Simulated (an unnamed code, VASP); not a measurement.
**One calculation of RuIBr, two programs**

Contents of POSCAR:

```
RuIBr
1.0
    3.7389872637      0.0000000000      0.0000000000
   -1.8694936318      3.2380579548      0.0000000000
    0.0000000000      0.0000000000     30.9649853632
Ru Br I
1 1 1
Direct
    0.3333333333      0.6666666667      0.2846937217
    0.6666666667      0.3333333333      0.3458698887
    0.6666666667      0.3333333333      0.2413890059
```

INCAR.step1

```
ALGO = Normal
DIPOL = 0.5 0.5 0.291
EDIFF = 1E-4
ENCUT = 520
GGA = PE
IDIPOL = 3
ISMEAR = 0
LASPH = True
LCHARG = False
LDIPOL = True
LREAL = False
LWAVE = True
NBANDS = 21
NELM = 60
PREC = Accurate
SIGMA = 0.01
```

File INCAR.step2:

```
ALGO = Normal
DIPOL = 0.5 0.5 0.291
EDIFF = 1E-7
ENCUT = 520
IDIPOL = 3
ISIF = 2
ISMEAR = 0
ISTART = 1
LASPH = True
LCHARG = False
LDIPOL = True
LMIXTAU = True
LREAL = False
LWAVE = False
METAGGA = R2SCAN
NBANDS = 21
NELM = 60
PREC = Accurate
SIGMA = 0.01
```

File KPOINTS:

```
k-points
0
Gamma
  12 12 1
```

Input for the unnamed code:

```yaml
crystal:
  lattice:
    - [3.7389872637, 0.0, 0.0]
    - [-1.8694936318, 3.2380579548, 0.0]
    - [0.0, 0.0, 30.9649853632]
  atoms:
    - { symbol: Ru, position: [0.3333333333, 0.6666666667, 0.2846937217] }
    - { symbol: Br, position: [0.6666666667, 0.3333333333, 0.3458698887] }
    - { symbol: I, position: [0.6666666667, 0.3333333333, 0.2413890059] }
  periodic: [true, true, false]
kpoints:
  mp_grid: { grid: [12, 12, 1] }
  band_path:
    path:
      - [0.0, 0.0, 0.0]
      - [0.5, 0.0, 0.0]
      - [0.3333333333, 0.3333333333, 0.0]
      - [0.166667, 0.171875, 0.0]
    npoints: 1
hamiltonian:
  xc: r2scan
scf:
  occupations: { method: fixed }
  n_extra_bands: 4
output:
  forces: true
  stress: true
  eigenvalues: true
```

Alike in both runs: task single point; functional r2SCAN; k mesh 12 × 12 × 1; no spin polarisation.

```csv
,VASP,unnamed code
version,VASP 6.6.1,unnamed code
potentials or method,"VASP PAW PBE potentials, release 64 (Ru_pv, Br, I)","plane waves, PAW"
plane-wave cutoff (eV),520,500
occupations,"gaussian, width 0.01 eV",fixed
valence electrons in the cell,28,40
```

|  | VASP | unnamed code | unnamed code less VASP |
| --- | --- | --- | --- |
| gap on the k mesh at the Fermi level (eV) | 0.81 | 0.81 | +0.002 |
| rms of the force components (eV/Å) | 0.012 | 0.002 | -0.0105 |

VASP's potentials were made for PBE, not for r2SCAN. Atom by atom the forces differ by 0.014 eV/Å (rms over components). VASP's potentials hold 28 valence electrons a cell and the unnamed code's 40, so a difference there can come from the potentials and not from the codes.

Spin-orbit coupling is off throughout.

Time and hardware:

|  | unnamed code | VASP |
| --- | --- | --- |
| wall time | 27 s | not given |
| run on | 2 threads | 1 core |
| processor | Arm Neoverse V2 | Intel Xeon Platinum 8259CL (Skylake/Cascade Lake) |
| launch command | `dft run input.yaml --threads 2 --pin off --max-ram 2764MiB --backend cpu --events-out ev --progress --plain --runs-dir out` | `mpirun -np 1 vasp_std > vasp.out` |

Each run was timed once on a host shared with other jobs, which can slow it. A time includes anything else that the run computed. The unnamed code was a development build.
